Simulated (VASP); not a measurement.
Set up this calculation in VASP 6.6.1, as the native input.

```
Task                   : single point
Functional             : PBE
Potentials or basis    : VASP PAW PBE potentials, release 64 (Fe)
Cutoff                 : 520 eV
k mesh                 : 38 × 38 × 38
Occupations            : fermi-dirac, width 0.0612256 eV
Spin                   : no spin polarisation
Dipole correction      : no
Further INCAR settings : ALGO = Normal; EDIFF = 1e-06; NBANDS = 15
```

The structure of Fe lies in POSCAR:

```
Fe
1.0
    0.0000000000      2.4203498288      2.4203498288
    2.4203498288      0.0000000000      2.4203498288
    2.4203498288      2.4203498288      0.0000000000
Fe
2
Direct
    0.0000000000      0.0000000000      0.0000000000
    0.2500000000      0.2500000000      0.2500000000
```

This isn't the form of Fe at room conditions, which is bcc.

These files were run (other wordings do the same):

INCAR

```
PREC = Accurate
ENCUT = 520
EDIFF = 1E-6
ISMEAR = -1
SIGMA = 0.06122561905347299
LREAL = False
LASPH = True
NELM = 60
ALGO = Normal
ISIF = 2
LWAVE = False
LCHARG = False
GGA = PE
NBANDS = 15
```

KPOINTS

```
Automatic mesh
0
Gamma
  38 38 38
```

Potentials or basis: VASP PAW PBE potentials, release 64 (Fe).

Run with:

```console
$ cat potpaw_PBE.64/Fe/POTCAR > POTCAR
$ mpirun -np 1 vasp_std > vasp.out
```

Results of the run:

```json
{
  "Pressure": "1.7 GPa",
  "Band gap on the k mesh": "zero (bands 8 and 9 overlap by 0.79 eV)"
}
```

Caveat: the run has no spin polarisation.

It took 4.4 min on 1 thread of Intel(R) Xeon(R) 6975P-C (Granite Rapids), with other jobs on the host, peak memory 0.6 GiB.
